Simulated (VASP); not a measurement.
A run of VASP 6.6.1:

File INCAR:

```
ALGO = Normal ; EDIFF = 1E-6
ENCUT = 500 ; GGA = PS
GGA_COMPAT = False ; ISIF = 2
ISMEAR = 0 ; LASPH = True
LCHARG = True ; LELF = True
LREAL = False ; LVHAR = True
LWAVE = False ; NBANDS = 12
NELM = 120 ; PREC = Accurate
SIGMA = 0.15
```

KPOINTS

```
k-points
0
Gamma
  20 20 20
```

POSCAR

```
Zn
1.0
    0.0000000000      2.0237192800      1.9647760000
    2.0237192800      0.0000000000      1.9647760000
    2.0237192800      2.0237192800      0.0000000000
Zn
1
Direct
    0.0000000000      0.0000000000      0.0000000000
```

Potentials or basis: VASP PAW PBE potentials, release 64 (Zn).

Run with:

```bash
$ cat potpaw_PBE.64/Zn/POTCAR > POTCAR
$ mpirun -np 1 vasp_std > vasp.out
```

Hardware: 1 thread of Intel Xeon 8481C, with other jobs on the host.

**Question.** Estimate the wall time of this run.

**Answer.** It took 57 s on 1 thread of Intel Xeon 8481C, with other jobs on the host, peak memory 0.23 GiB. Counts: scf iterations 10, k points 641.
